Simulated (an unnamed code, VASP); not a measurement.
TiSi: VASP beside the unnamed code

```
Ti Si
1.0
     3.79895    0.00000    0.00000
     0.00000    1.80670    2.13948
     0.00000   -1.80670    2.13948
Ti Si
1 1
Direct
  0.00275 0.01720 0.02935
  0.50696 0.54303 0.55576
```

Alike in both runs: task single point; functional LDA; k mesh 4 × 5 × 5; occupations fermi-dirac, width 0.1 eV; no spin polarisation.

|  | VASP | unnamed code |
| --- | --- | --- |
| version | VASP 6.6.1 | unnamed code |
| potentials or method | VASP PAW LDA potentials, release 64 (Ti_sv, Si), cutoff 500 eV | plane waves, PAW |
| valence electrons in the cell | 16 | 16 |

VASP gave:

```
gap on the k mesh at the Fermi level (eV) : none
rms of the force components (eV/Å)        : 0.077
```

Task: What did the unnamed code give for the same quantities?

Result: gap on the k mesh at the Fermi level (eV): none; rms of the force components (eV/Å): 0.076.

LDA's correlation is that of Perdew and Zunger in VASP and of Perdew and Wang (1992) in the unnamed code. Atom by atom the forces differ by 0.001 eV/Å (rms over components). A gap of «none» marks a metal or a gap that the smearing closes.

The k mesh is coarse, so the values compare programs but aren't converged.
